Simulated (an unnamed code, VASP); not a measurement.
## Two plane-wave programs on Ga

```
CELL_PARAMETERS angstrom
1.38300 -4.02650 0.00000
1.38300 4.02650 0.00000
-0.11745 0.00000 3.32993
ATOMIC_POSITIONS crystal
Ga 0.13100 0.86900 0.75000
Ga 0.86900 0.13100 0.25000
```

Alike in both runs: functional PBE; k mesh 7 × 7 × 6; occupations fermi-dirac, width 0.05 eV; non-collinear spin, spin-orbit coupling.

|  | VASP | unnamed code |
| --- | --- | --- |
| version | VASP 6.6.1 | unnamed code |
| potentials or method | VASP PAW PBE potentials, release 64 (Ga_d) | unnamed-code PAW |
| plane-wave cutoff (eV) | 520 | 420 |
| valence electrons in the cell | 26 | 26 |
| task | single point | band structure |

```tsv
	VASP	unnamed code	unnamed code less VASP
pressure (GPa)	2.2	2.1	-0.17
traceless stress, the component that is largest in VASP (GPa)	1.33	1.32	-0.007
rms of the force components (eV/Å)	0.085	0.084	-0.0011
```

Atom by atom the forces differ by 0.001 eV/Å (rms over components).

Time and hardware:

- unnamed code: 43 s of wall time on 2 threads of an Intel Xeon at 2.5 GHz (Skylake/Cascade Lake), started by `dft run input.yaml --threads 2 --pin off --max-ram 5632MiB --backend cpu --events-out ev --progress --plain --runs-dir out`.

Each run was timed once on a shared host, so it is rough. A run may also have computed things that aren't shown. The unnamed code was a development build.
